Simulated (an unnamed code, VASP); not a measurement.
# Te: VASP beside the unnamed code

```
Te
1.0
     4.31660    0.00000    0.00000
    -2.15830    3.73828    0.00000
     0.00000    0.00000    5.96913
Te
3
Cartesian
  1.2292 0.0000 1.9897
  -0.6146 1.0645 3.9794
  1.5437 2.6738 0.0000
```

Alike in both runs: task relaxation of cell and atoms; functional PBEsol; k mesh 12 × 12 × 8; occupations gaussian, width 0.1 eV; no spin polarisation.

|  | VASP | unnamed code |
| --- | --- | --- |
| version | VASP 6.6.1 | unnamed code |
| potentials or method | VASP PAW PBE potentials, release 64 (Te) | scalar-relativistic, plane waves, PAW |
| plane-wave cutoff (eV) | 600 | 420 |
| valence electrons in the cell | 18 | 48 |

```csv
,VASP,unnamed code,unnamed code less VASP
"gap on the k mesh at the Fermi level, each at its own relaxed structure (eV)",none,none,-
relaxed volume (Å³/atom),32.03,32.01,-0.016
relaxed length of the cell vector where the two differ most in proportion (Å),5.962,5.956,-0.0057
```

VASP's potentials were made for PBE, not for PBEsol. A gap of «none» marks a metal or a gap that the smearing closes. VASP's potentials hold 18 valence electrons a cell and the unnamed code's 48, so a difference there can come from the potentials and not from the codes.

Neither program's run includes spin-orbit coupling.

Run times:

- unnamed code: 99 s of wall time on 2 threads of an Intel Xeon at 2.5 GHz (Skylake/Cascade Lake), started by `dft run input.yaml --threads 2 --pin off --max-ram 5120MiB --backend cpu --events-out ev --progress --plain --runs-dir out`.

Each run was timed once on a shared host, so it is rough. The unnamed code's time covers its whole relaxation, of 4 steps. The unnamed code was a development build.
